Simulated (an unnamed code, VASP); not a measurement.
## One calculation of TiBr2F, two programs

```
Ti Br F
1.0
     3.68929    0.00000    0.00000
    -1.84465    3.19502    0.00000
     0.00000    0.00000    9.26647
Ti Br F
1 2 1
Direct
  0.00000 0.00000 0.00000
  0.00000 0.00000 0.75018
  0.00000 0.00000 0.24982
  0.00000 0.00000 0.50000
```

Alike in both runs: functional PBE; k mesh 12 × 12 × 6; occupations gaussian, width 0.1 eV; no spin polarisation.

The unnamed code relaxed the structure, and its values are those at the end. VASP's run is a single point on that final structure, the one shown.

```csv
,VASP,unnamed code
version,VASP 6.6.1,unnamed code
potentials or method,"VASP PAW PBE potentials, release 64 (Ti_sv, Br, F)","scalar-relativistic, plane waves, PAW"
plane-wave cutoff (eV),520,420
valence electrons in the cell,33,33
```

VASP gave:

```
gap on the k mesh at the Fermi level (eV) : none
pressure (GPa)                            : -0.1
rms of the force components (eV/Å)        : 0.006
```

Task: What did the unnamed code give for the same quantities?

Result: gap on the k mesh at the Fermi level (eV): none; pressure (GPa): 0.0; rms of the force components (eV/Å): 0.000.

A gap of «none» marks a metal or a gap that the smearing closes.

Run times:

- unnamed code: 176 s of wall time on 1 thread of an Intel Xeon at 2.5 GHz (Skylake/Cascade Lake), started by `dft run input.yaml --threads 1 --pin off --max-ram 2560MiB --backend cpu --events-out ev --progress --plain --runs-dir out`.

Each run was timed once on a host shared with other jobs, which can slow it. The unnamed code's time covers its whole relaxation, of 6 steps. The unnamed code was a development build.
